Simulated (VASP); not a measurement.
Bi:

```
CELL_PARAMETERS angstrom
2.27300 1.31232 3.95400
-2.27300 1.31232 3.95400
0.00000 -2.62463 3.95400
ATOMIC_POSITIONS crystal
Bi 0.23389 0.23389 0.23389
Bi 0.76611 0.76611 0.76611
```

Base run:

- Program: VASP 6.6.1
- Functional: PBE
- Potentials or basis: VASP PAW PBE potentials, release 64 (Bi_d)
- Cutoff: 520 eV
- k mesh: 11 × 11 × 11
- Occupations: fermi-dirac, width 0.03 eV
- Spin: no spin polarisation

Its results: band gap on the k mesh zero (bands 15 and 16 overlap by 0.05 eV); pressure 1.7 GPa; largest force 0.198 eV/Å.

**Question.** The run is repeated on the same cell with these changes: functional from PBE to r2SCAN; cutoff from 520 eV to 440 eV. What comes out?

**Answer.** Band gap on the k mesh zero (bands 15 and 16 overlap by 0.03 eV); pressure 0.9 GPa; largest force 0.017 eV/Å.

Caveats: spin-orbit coupling is left out, which moves the levels of the heavy elements; the PAW data sets were made with another functional, which shifts forces and pressure a little (at least some runs).

Time and hardware: of two timed runs behind this (inputs of 2 atoms), the shorter needed 3.1 min of wall time and the longer 12 min, on one MPI rank of Intel Xeon Platinum 8488C (Sapphire Rapids) or virtual AMD Turin. Launch command: `mpirun -np 1 vasp_std > vasp.out`. The hosts were shared with other jobs, which can slow a run.
